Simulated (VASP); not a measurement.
Here is a VASP 6.6.1 calculation.

Contents of INCAR:

```
SYSTEM = CdO
PREC = Accurate
ENCUT = 600
EDIFF = 1E-8
ISMEAR = -1
SIGMA = 0.05
LREAL = .FALSE.
LASPH = .TRUE.
NELM = 120
ALGO = Normal
ISIF = 3
LWAVE = .FALSE.
LCHARG = .FALSE.
GGA = PS
IBRION = 6
NFREE = 2
POTIM = 0.015
NSW = 1
GGA_COMPAT = .FALSE.
```

KPOINTS

```
Automatic mesh
0
G
  18 18 18
  0 0 0
```

File POSCAR:

```
CdO
1.0
    0.0000000000      2.3250950141      2.3250950141
    2.3250950141      0.0000000000      2.3250950141
    2.3250950141      2.3250950141      0.0000000000
Cd O
1 1
Direct
    0.0000000000      0.0000000000      0.0000000000
    0.5000000000      0.5000000000      0.5000000000
```

Potentials or basis: VASP PAW PBE potentials, release 64 (Cd, O).

Run with:

```sh
$ cat potpaw_PBE.64/Cd/POTCAR potpaw_PBE.64/O/POTCAR > POTCAR
$ mpirun -np 1 vasp_std > vasp.out
```

Q: Predict the elastic constants C11, C12, C44.

A: 264, 126, 45 GPa.

Q: What does it give for the Voigt bulk modulus?

A: 172 GPa.

Q: Predict the highest phonon frequency at Γ, LO-TO splitting left out.

A: 290 cm⁻¹.

Phonon frequencies in cm⁻¹ (negative: imaginary):
| q point | frequencies |
| --- | --- |
| (0.000, 0.000, 0.000) | 0 0 0 290 290 290 |

Pressure term: the cell is under a pressure of 5.6 GPa, the mean of the first three numbers on the first "in kB" line of OUTCAR. With IBRION = 6, VASP's tables follow a convention in which the nine constants of the upper-left block (C11, C12, …, C33) lack the cell's pressure, while stability, moduli and sound speeds follow from the slopes of stress against strain, which include it. So 5.6 GPa was added to those nine, and the others, such as C44, are unchanged. That makes C11 264 GPa in place of 259, and the Voigt bulk modulus 172 GPa in place of 166.

Caveat: the cell is under stress, which shifts elastic constants; the PAW data sets were made with another functional, which shifts forces and pressure a little.

Cost: a run of the PBEsol elastic-constant calculation behind this (2 atoms in its input) needed 55 min (wall time) on one MPI rank of Intel Xeon Platinum 8488C (Sapphire Rapids). The host was shared with other jobs.
